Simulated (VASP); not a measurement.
# BAs in VASP: single point with HSE06

Aim: the single point of BAs with HSE06.

Program: VASP 6.6.1. These are calculated values, not measurements. Logs are shortened: lines on timing, memory, paths and dates and some standing lists are left out, and cuts for length are marked.

### Step 1. The cell of the first run

The cell holds a slab with vacuum, 2 atoms: a = 3.366 Å, b = 3.366 Å, c = 24.600 Å, α = 90.00°, β = 90.00°, γ = 120.00°.

### Step 2. Single point, HSE06, non-collinear spin, zero start, spin-orbit coupling

POSCAR reads:

```
BAs
1.0
    3.3657076161      0.0000000000      0.0000000000
   -1.6828538081      2.9147882972      0.0000000000
    0.0000000000      0.0000000000     24.6000000000
B As
1 1
Direct
    0.3333333333      0.6666666667      0.3333308582
    0.6666666667      0.3333333333      0.3333358084
```

INCAR.step1 reads:

```
ALGO = Normal ; DIPOL = 0.5 0.5 0.333
EDIFF = 1E-5 ; ENCUT = 420
GGA = PE ; GGA_COMPAT = False
IDIPOL = 3 ; ISIF = 2
ISMEAR = -1 ; LASPH = True
LCHARG = False ; LDIPOL = True
LORBIT = 11 ; LORBMOM = True
LREAL = False ; LSORBIT = True
LWAVE = True ; MAGMOM = 0 0 0 0 0 0
NBANDS = 20 ; NELM = 200
NELMDL = -8 ; PREC = Accurate
SIGMA = 0.02
```

INCAR.step2 reads:

```
ALGO = Normal ; DIPOL = 0.5 0.5 0.333
EDIFF = 1E-6 ; ENCUT = 420
GGA = PE ; GGA_COMPAT = False
HFSCREEN = 0.2079 ; IDIPOL = 3
ISIF = 2 ; ISMEAR = -1
ISTART = 1 ; LASPH = True
LCHARG = False ; LDIPOL = True
LHFCALC = True ; LORBIT = 11
LORBMOM = True ; LREAL = False
LSORBIT = True ; LWAVE = False
MAGMOM = 0 0 0 0 0 0 ; NBANDS = 20
NELM = 200 ; PREC = Accurate
PRECFOCK = Normal ; SIGMA = 0.02
```

KPOINTS reads:

```
k-points
0
Gamma
  6 6 1
```

Potentials or basis: VASP PAW PBE potentials, release 64 (B, As).

The run is started by

```sh
$ cat potpaw_PBE.64/B/POTCAR potpaw_PBE.64/As/POTCAR > POTCAR
$ cp INCAR.step1 INCAR
$ mpirun -np 1 vasp_ncl > vasp.out
$ cp INCAR.step2 INCAR
$ mpirun -np 1 vasp_ncl > vasp.out
```

OUTCAR:

```text
EDIFF = 1E-6
   ENCUT = 420
   GGA = PE
   HFSCREEN = 0.2079
   ISIF = 2
   ISMEAR = -1
   ISTART = 1
   LASPH = True
   LHFCALC = True
   LORBIT = 11
   LREAL = False
   LSORBIT = True
   NELM = 200
   PREC = Accurate
   PRECFOCK = Normal

 ion  position               nearest neighbor table
   1  0.333  0.667  0.333-   2 1.94   2 1.94   2 1.94
   2  0.667  0.333  0.333-   1 1.94   1 1.94   1 1.94

  LATTYP: Found a hexagonal cell.
 ALAT       =     3.3657076161
 C/A-ratio  =     7.3090127860

  Lattice vectors:

 A1 = (   3.3657076161,   0.0000000000,   0.0000000000)
 A2 = (  -1.6828538081,   2.9147882972,   0.0000000000)
 A3 = (   0.0000000000,   0.0000000000,  24.6000000000)

Analysis of symmetry for initial positions (statically):
=====================================================================
 Subroutine PRICEL returns:
 Original cell was already a primitive cell.

 Routine SETGRP: Setting up the symmetry group for a
 hexagonal supercell.

 Subroutine GETGRP returns: Found 12 space group operations
 (whereof  6 operations were pure point group operations)
 out of a pool of 24 trial point group operations.

The static configuration has the point symmetry C_3v.
 The point group associated with its full space group is D_3h.

Analysis of symmetry for dynamics (positions and initial velocities):
=====================================================================
 Subroutine PRICEL returns:
 Original cell was already a primitive cell.

 Routine SETGRP: Setting up the symmetry group for a
 hexagonal supercell.

 Subroutine GETGRP returns: Found 12 space group operations
 (whereof  6 operations were pure point group operations)
 out of a pool of 24 trial point group operations.

The dynamic configuration has the point symmetry C_3v.
 The point group associated with its full space group is D_3h.

Analysis of structural, dynamic, and magnetic symmetry:
=====================================================================
 Subroutine PRICEL returns:
 Original cell was already a primitive cell.

 Routine SETGRP: Setting up the symmetry group for a
 hexagonal supercell.

 Subroutine GETGRP returns: Found 12 space group operations
 (whereof  6 operations were pure point group operations)
 out of a pool of 24 trial point group operations.

The overall configuration has the point symmetry C_3v.
 The point group associated with its full space group is D_3h.

 Subroutine INISYM returns: Found 12 space group operations
 (whereof  6 operations are pure point group operations),
 and found     1 'primitive' translations

----------------------------------------------------------------------------------------

                                     Primitive cell

  volume of cell :     241.3340

  direct lattice vectors                    reciprocal lattice vectors
     3.365707616  0.000000000  0.000000000     0.297114341  0.171539045  0.000000000
    -1.682853808  2.914788297  0.000000000     0.000000000  0.343078089  0.000000000
     0.000000000  0.000000000 24.600000000     0.000000000  0.000000000  0.040650407

  length of vectors
     3.365707616  3.365707616 24.600000000     0.343078089  0.343078089  0.040650407

  position of ions in fractional coordinates (direct lattice)
     0.333333333  0.666666667  0.333330858
     0.666666667  0.333333333  0.333335808

  ion indices of the primitive-cell ions
   primitive index   ion index
                 1           1
                 2           2

----------------------------------------------------------------------------------------

 KPOINTS: k-points

Automatic generation of k-mesh.
 Grid dimensions read from file:
[... 96 lines left out ...]

 number of electron       8.0000000 magnetization       0.0000000     -0.0000000      0.0000000

 dipolmoment           0.000000      0.000000      0.002130 electrons x Angstroem

 Free energy of the ion-electron system (eV)
  ---------------------------------------------------
  ext. energy  EPLUGINS =         0.00000000
  ---------------------------------------------------
  free energy    TOTEN  =       -12.37191294 eV

  energy without entropy =      -12.37191294  energy(sigma->0) =      -12.37191294

 E-fermi :  -3.4657     XC(G=0):  -1.4431

 val. band max:       -3.9702572132   @ k =   0.3333   0.3333   0.0000
 cond. band min:      -2.8111749019   @ k =   0.3333   0.3333   0.0000
 fundamental gap:      1.1590823113
 Fermi energy:        -3.4656815913

 k-point     1 :       0.0000    0.0000    0.0000
  band No.  band energies     occupation
      1     -19.4621      1.00000
      2     -19.4621      1.00000
      3      -8.5313      1.00000
      4      -8.5313      1.00000
      5      -5.9461      1.00000
      6      -5.9461      1.00000
[... 219 lines left out ...]
     19       6.2945      0.00000
     20       6.2947      0.00000

------------------------ aborting loop because EDIFF is reached ----------------------------------------

 vacuum level on the upper side and lower side of the slab       (xc-potential included)         0.026        -0.012

  FORCE on cell =-STRESS in cart. coord.  units (eV):
  Direction    XX          YY          ZZ          XY          YZ          ZX
  --------------------------------------------------------------------------------------
  -------------------------------------------------------------------------------------
  Total       -0.0692141     -0.0692141     -0.0336482      0.0000000      0.0000000      0.0000000
  in kB       -0.4595012     -0.4595012     -0.2233850      0.0000000      0.0000000      0.0000000
  external PRESSURE =      -0.3807958 kB  Pullay stress =       0.0000000 kB

 VOLUME and BASIS-vectors are now :
 -----------------------------------------------------------------------------
  energy-cutoff  :      420.00
  volume of cell :      241.33
      direct lattice vectors                 reciprocal lattice vectors
     3.365707616  0.000000000  0.000000000     0.297114341  0.171539045  0.000000000
    -1.682853808  2.914788297  0.000000000     0.000000000  0.343078089  0.000000000
     0.000000000  0.000000000 24.600000000     0.000000000  0.000000000  0.040650407

 POSITION                                       TOTAL-FORCE (eV/Angst)
 -----------------------------------------------------------------------------------
     -0.00000      1.94319      8.19994         0.000000      0.000000      0.000000
      1.68285      0.97160      8.20006        -0.000000     -0.000000     -0.000000
 -----------------------------------------------------------------------------------
    total drift:                                0.000000     -0.000000      0.002237

  FREE ENERGIE OF THE ION-ELECTRON SYSTEM (eV)
  ---------------------------------------------------
  free  energy   TOTEN  =       -12.3719129431 eV

  energy  without entropy=      -12.3719129431  energy(sigma->0) =      -12.37191294

 vacuum level on the upper side and lower side of the slab         1.230         1.192

 orbital moment (x)

 # of ion     p       d       tot
 ----------------------------------------
  1         0.000   0.000   0.000
  2         0.000  -0.000   0.000
 ----------------------------------------
            0.000  -0.000   0.000

 orbital moment (y)

 # of ion     p       d       tot
 ----------------------------------------
  1        -0.000   0.000  -0.000
  2        -0.000   0.000  -0.000
 ----------------------------------------
           -0.000   0.000  -0.000

 orbital moment (z)

 # of ion     p       d       tot
 ----------------------------------------
  1         0.000   0.000   0.000
  2         0.000   0.000   0.000
 ----------------------------------------
            0.000   0.000   0.000

 Spin-Orbit-Coupling matrix elements

 Ion:    1  E_soc:     -0.0000270
 l=   1
     0.0000000    -0.0000061    -0.0000012
    -0.0000061     0.0000000    -0.0000061
    -0.0000012    -0.0000061     0.0000000
 l=   2
     0.0000000     0.0000000     0.0000000     0.0000000     0.0000000
     0.0000000     0.0000000     0.0000000     0.0000000     0.0000000
     0.0000000     0.0000000     0.0000000     0.0000000     0.0000000
     0.0000000     0.0000000     0.0000000     0.0000000     0.0000000
     0.0000000     0.0000000     0.0000000     0.0000000     0.0000000
 l=   3
     0.0000000     0.0000000     0.0000000     0.0000000     0.0000000     0.0000000     0.0000000
     0.0000000     0.0000000     0.0000000     0.0000000     0.0000000     0.0000000     0.0000000
     0.0000000     0.0000000     0.0000000     0.0000000     0.0000000     0.0000000     0.0000000
     0.0000000     0.0000000     0.0000000     0.0000000     0.0000000     0.0000000     0.0000000
     0.0000000     0.0000000     0.0000000     0.0000000     0.0000000     0.0000000     0.0000000
     0.0000000     0.0000000     0.0000000     0.0000000     0.0000000     0.0000000     0.0000000
     0.0000000     0.0000000     0.0000000     0.0000000     0.0000000     0.0000000     0.0000000

 Ion:    2  E_soc:     -0.0207887
 l=   1
     0.0000000    -0.0035781    -0.0031657
    -0.0035781     0.0000000    -0.0035781
    -0.0031657    -0.0035781     0.0000000
 l=   2
     0.0000000    -0.0000058     0.0000000    -0.0000058    -0.0000411
    -0.0000058     0.0000000    -0.0000035    -0.0000011    -0.0000058
     0.0000000    -0.0000035     0.0000000    -0.0000035     0.0000000
    -0.0000058    -0.0000011    -0.0000035     0.0000000    -0.0000058
    -0.0000411    -0.0000058     0.0000000    -0.0000058     0.0000000
 l=   3
     0.0000000     0.0000000     0.0000000     0.0000000     0.0000000     0.0000000     0.0000000
     0.0000000     0.0000000     0.0000000     0.0000000     0.0000000     0.0000000     0.0000000
     0.0000000     0.0000000     0.0000000     0.0000000     0.0000000     0.0000000     0.0000000
     0.0000000     0.0000000     0.0000000     0.0000000     0.0000000     0.0000000     0.0000000
     0.0000000     0.0000000     0.0000000     0.0000000     0.0000000     0.0000000     0.0000000
     0.0000000     0.0000000     0.0000000     0.0000000     0.0000000     0.0000000     0.0000000
     0.0000000     0.0000000     0.0000000     0.0000000     0.0000000     0.0000000     0.0000000

 total charge

# of ion       s       p       d       tot
------------------------------------------
    1        0.686   1.153   0.000   1.840
    2        1.180   1.767   0.076   3.023
--------------------------------------------------
tot          1.867   2.921   0.076   4.863

 magnetization (x)

# of ion       s       p       d       tot
------------------------------------------
    1        0.000   0.000   0.000   0.000
    2        0.000  -0.000   0.000   0.000
--------------------------------------------------
tot          0.000  -0.000   0.000   0.000

 magnetization (y)

# of ion       s       p       d       tot
------------------------------------------
    1        0.000   0.000   0.000   0.000
    2        0.000   0.000   0.000   0.000
--------------------------------------------------
tot          0.000   0.000   0.000   0.000

 magnetization (z)

# of ion       s       p       d       tot
------------------------------------------
    1       -0.000   0.000   0.000   0.000
    2        0.000   0.000   0.000   0.000
--------------------------------------------------
tot         -0.000   0.000   0.000   0.000
```

Wall time 10 min (1 thread of Intel Xeon 6975P-C (Granite Rapids), shared host); peak memory 0.81 GiB.

What came out:

```
Free energy                                           : -12.3719 eV
Net moment                                            : 0.00 μB per cell
Valence electrons inside the program's atomic spheres : B 1.84; As 3.02
```

Moments on the atoms (μB; x, y, z):
```
B   0.00 0.00 0.00
As  0.00 0.00 0.00
```

Caveat: the PAW data sets were made with another functional, which shifts forces and pressure a little.
